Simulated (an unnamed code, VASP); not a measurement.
**One calculation of LiH, two programs**

```xyz
2
Lattice="0.0000 1.9028 2.0312 1.9028 0.0000 2.0312 1.9028 1.9028 0.0000" Properties=species:S:1:pos:R:3 pbc="T T T"
Li    0.0000    0.0000    0.0000
H     1.9028    1.9028    2.0312
```

Change from the starting cell: epitaxial_xy strain -5.0%.

Alike in both runs: task single point; functional HSE06; k mesh 8 × 8 × 8; no spin polarisation.

|  | VASP | unnamed code |
| --- | --- | --- |
| version | VASP 6.6.1 | unnamed code |
| potentials or method | VASP PAW PBE potentials, release 64 (Li_sv, H) | plane waves, PAW |
| plane-wave cutoff (eV) | 520 | 420 |
| occupations | gaussian, width 0.01 eV | fixed |
| valence electrons in the cell | 4 | 4 |

|  | VASP | unnamed code | unnamed code less VASP |
| --- | --- | --- | --- |
| gap on the k mesh at the Fermi level (eV) | 3.10 | 3.10 | +0.001 |

The unnamed code's warnings: stress exchange threshold loose, stress scf threshold loose.

Noted on VASP's run: the cutoff is under 1.25 times that of the potentials, so the pressure is a little rough.

Run times:

- unnamed code: 11 s of wall time on 4 threads of an Arm Neoverse V1, started by `dft run input.yaml --threads 4 --pin off --max-ram 4608MiB --backend cpu --events-out ev --progress --plain --runs-dir out`.

Each time is that of a single run on a host shared with other jobs, which can slow it. A time includes anything else that the run computed. The unnamed code was a development build. These times show the scale of the cost.
